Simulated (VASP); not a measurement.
Set up this calculation in VASP 6.6.1, as the native input.

```
Task                   : single point
Functional             : PBE
Potentials or basis    : VASP PAW PBE potentials, release 64 (Ti_sv, C)
Cutoff                 : 520 eV
k mesh                 : 8 × 8 × 8
Occupations            : gaussian, width 0.1 eV
Spin                   : no spin polarisation
Dipole correction      : no
Further INCAR settings : ALGO = Normal; EDIFF = 1e-06; NBANDS = 20
```

The structure of TiC3 lies in POSCAR:

```
TiC3
1.0
   -1.4654136312      1.4654136312      3.8769448961
    1.4654136312     -1.4654136312      3.8769448961
    1.4654136312      1.4654136312     -3.8769448961
Ti C
1 3
Direct
    0.0000000000      0.0000000000      0.0000000000
    0.5000000000      0.5000000000      0.0000000000
    0.2500000000      0.7500000000      0.5000000000
    0.7500000000      0.2500000000      0.5000000000
```

These files were run (other wordings do the same):

INCAR

```
SYSTEM = TiC3
  PREC = Accurate
  ENCUT = 520
  EDIFF = 1E-6
  ISMEAR = 0
  SIGMA = 0.1
  LREAL = .False.
  LASPH = .True.
  NELM = 100
  ALGO = Normal
  ISIF = 2
  LWAVE = .False.
  LCHARG = .True.
  GGA = PE
  LELF = .True.
  LVHAR = .True.
  NBANDS = 20
```

KPOINTS

```
regular mesh
0
Gamma
  8 8 8
  0 0 0
```

Potentials or basis: VASP PAW PBE potentials, release 64 (Ti_sv, C).

The run is started by

```console
$ cat potpaw_PBE.64/Ti_sv/POTCAR potpaw_PBE.64/C/POTCAR > POTCAR
$ mpirun -np 1 vasp_std > vasp.out
```

Results of the run:

- Pressure: 0.0 GPa
- Band gap on the k mesh: zero (bands 12 and 13 overlap by 1.89 eV)

It took 88 s on 1 thread of Intel(R) Xeon(R) Platinum 8259CL CPU @ 2.50GHz (Skylake/Cascade Lake) (shared host), peak memory 0.21 GiB.
